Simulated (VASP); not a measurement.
O2: single point with LDA

O2, in a box:

```
O
1.0
     9.00000    0.00000    0.00000
     0.00000    9.50000    0.00000
     0.00000    0.00000   10.00000
O
2
Direct
  0.50000 0.50000 0.44000
  0.50000 0.50000 0.56000
```

```
Program             : VASP 6.6.1
Task                : single point
Functional          : LDA
Potentials or basis : VASP PAW LDA potentials, release 64 (O)
Cutoff              : 520 eV
k mesh              : 1 × 1 × 1
Occupations         : fermi-dirac, width 0.02 eV
Spin                : collinear spin, ferromagnetic start
Starting moments    : [1.0, 1.0] μB
```

The largest force is 1.775 eV/Å and the gap between the frontier levels is 1.97 eV. The net moment is 2.00 μB per cell, the site moments are O +0.80 μB and the valence electrons inside the program's atomic spheres are O 4.92.

Forces on the atoms (eV/Å):
```
O    0.000  0.000 -1.775
O    0.000  0.000  1.775
```

Levels at points of the mesh, in eV from the valence-band top:
Spin up:
| k point | band 4 | band 5 | band 6 | band 7 | band 8 | band 9 | band 10 | band 11 |
| --- | --- | --- | --- | --- | --- | --- | --- | --- |
| (0.00, 0.00, 0.00) | -6.97 | -6.95 | 0.00 | 0.00 | 6.45 | 7.71 | 7.97 | 8.02 |
Spin down:
| k point | band 3 | band 4 | band 5 | band 6 | band 7 | band 8 |
| --- | --- | --- | --- | --- | --- | --- |
| (0.00, 0.00, 0.00) | -5.86 | -5.32 | -5.32 | 1.97 | 1.97 | 6.50 |

Run time: 68 s on 1 thread of Intel Xeon 8481C, with other jobs on the host, peak memory 0.64 GiB.

Caveat: the standard files for N, O and F lose accuracy on very short bonds.
